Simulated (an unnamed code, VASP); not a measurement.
Two plane-wave programs on Al9H

INCAR

```
ALGO = Normal
DIPOL = 0.5 0.5 0.301
EDIFF = 1E-7
ENCUT = 520
GGA = PE
IDIPOL = 3
ISIF = 2
ISMEAR = 0
LASPH = True
LCHARG = False
LDIPOL = True
LREAL = Auto
LWAVE = False
NBANDS = 44
NELM = 80
PREC = Accurate
SIGMA = 0.1
```

Contents of KPOINTS:

```
k-points
0
Gamma
  5 3 1
```

Contents of POSCAR:

```
Al9H
1.0
    5.7086446660      0.0000000000      0.0000000000
   -1.4271611665      9.7033329366      0.0000000000
    0.0000000000      0.0000000000     22.7902708839
Al H
18 2
Direct
    0.2662242802      0.0648971207      0.1755134908
    0.7662242802      0.0648971207      0.1755134908
    0.3354843969      0.3419375876      0.2192156219
    0.8354843969      0.3419375876      0.2192156219
    0.1493364202      0.5973456810      0.2279560482
    0.6493364202      0.5973456810      0.2279560482
    0.4631884436      0.8527537744      0.2366964744
    0.9631884436      0.8527537744      0.2366964744
    0.0319869115      0.1277383811      0.2808269846
    0.5319869115      0.1277383811      0.2808269846
    0.0997952748      0.4042696946      0.3301089530
    0.5997952748      0.4042696946      0.3301089530
    0.4144272444      0.6597110304      0.3369829646
    0.9144272444      0.6597110304      0.3369829646
    0.2263180843      0.9111292163      0.3449343063
    0.7263180843      0.9111292163      0.3449343063
    0.2962616061      0.1814597108      0.3857027821
    0.7962616061      0.1814597108      0.3857027821
    0.6062804321      0.3644752335      0.4756534461
    0.6062804321      0.4848905250      0.4756534461
```

Input for the unnamed code:

```yaml
crystal:
  lattice:
    - [5.708644666, 0.0, 0.0]
    - [-1.4271611665, 9.7033329366, 0.0]
    - [0.0, 0.0, 22.7902708839]
  atoms:
    - { symbol: Al, position: [0.2662242802, 0.0648971207, 0.1755134908] }
    - { symbol: Al, position: [0.7662242802, 0.0648971207, 0.1755134908] }
    - { symbol: Al, position: [0.3354843969, 0.3419375876, 0.2192156219] }
    - { symbol: Al, position: [0.8354843969, 0.3419375876, 0.2192156219] }
    - { symbol: Al, position: [0.1493364202, 0.597345681, 0.2279560482] }
    - { symbol: Al, position: [0.6493364202, 0.597345681, 0.2279560482] }
    - { symbol: Al, position: [0.4631884436, 0.8527537744, 0.2366964744] }
    - { symbol: Al, position: [0.9631884436, 0.8527537744, 0.2366964744] }
    - { symbol: Al, position: [0.0319869115, 0.1277383811, 0.2808269846] }
    - { symbol: Al, position: [0.5319869115, 0.1277383811, 0.2808269846] }
    - { symbol: Al, position: [0.0997952748, 0.4042696946, 0.330108953] }
    - { symbol: Al, position: [0.5997952748, 0.4042696946, 0.330108953] }
    - { symbol: Al, position: [0.4144272444, 0.6597110304, 0.3369829646] }
    - { symbol: Al, position: [0.9144272444, 0.6597110304, 0.3369829646] }
    - { symbol: Al, position: [0.2263180843, 0.9111292163, 0.3449343063] }
    - { symbol: Al, position: [0.7263180843, 0.9111292163, 0.3449343063] }
    - { symbol: Al, position: [0.2962616061, 0.1814597108, 0.3857027821] }
    - { symbol: Al, position: [0.7962616061, 0.1814597108, 0.3857027821] }
    - { symbol: H, position: [0.6062804321, 0.3644752335, 0.4756534461] }
    - { symbol: H, position: [0.6062804321, 0.484890525, 0.4756534461] }
basis:
  ecutwfc: 420
kpoints:
  mp_grid: { grid: [5, 3, 1] }
hamiltonian:
  xc: pbe
scf:
  occupations: { method: gaussian, width: 0.1 }
output:
  forces: true
  eigenvalues: true
efield:
  axis: 3
  dipole_correction: true
  ramp_width: 0.04
```

Alike in both runs: task single point; functional PBE; k mesh 5 × 3 × 1; occupations gaussian, width 0.1 eV; no spin polarisation.

|  | VASP | unnamed code |
| --- | --- | --- |
| version | VASP 6.6.1 | unnamed code |
| potentials or method | VASP PAW PBE potentials, release 64 (Al, H) | scalar-relativistic, plane waves, PAW |
| plane-wave cutoff (eV) | 520 | 420 |
| valence electrons in the cell | 56 | 56 |

```csv
,VASP,unnamed code,unnamed code less VASP
gap on the k mesh at the Fermi level (eV),none,none,-
rms of the force components (eV/Å),0.780,0.780,-0.0001
```

Atom by atom the forces differ by 0.001 eV/Å (rms over components). A gap of «none» marks a metal or a gap that the smearing closes.

How long it took:

|  | unnamed code | VASP |
| --- | --- | --- |
| wall time | 13 s | not given |
| run on | 1 thread | 1 core |
| processor | AMD EPYC 9R45 (Zen 5) | Intel Xeon Platinum 8375C (Ice Lake) |
| launch command | `dft run input.yaml --threads 1 --pin off --max-ram 3072MiB --backend cpu --events-out ev --progress --plain --runs-dir out` | `mpirun -np 1 vasp_std > vasp.out` |

Each run was timed once on a host shared with other jobs, which can slow it. A run may also have computed things that aren't shown. The unnamed code was a development build. These times show the scale of the cost.
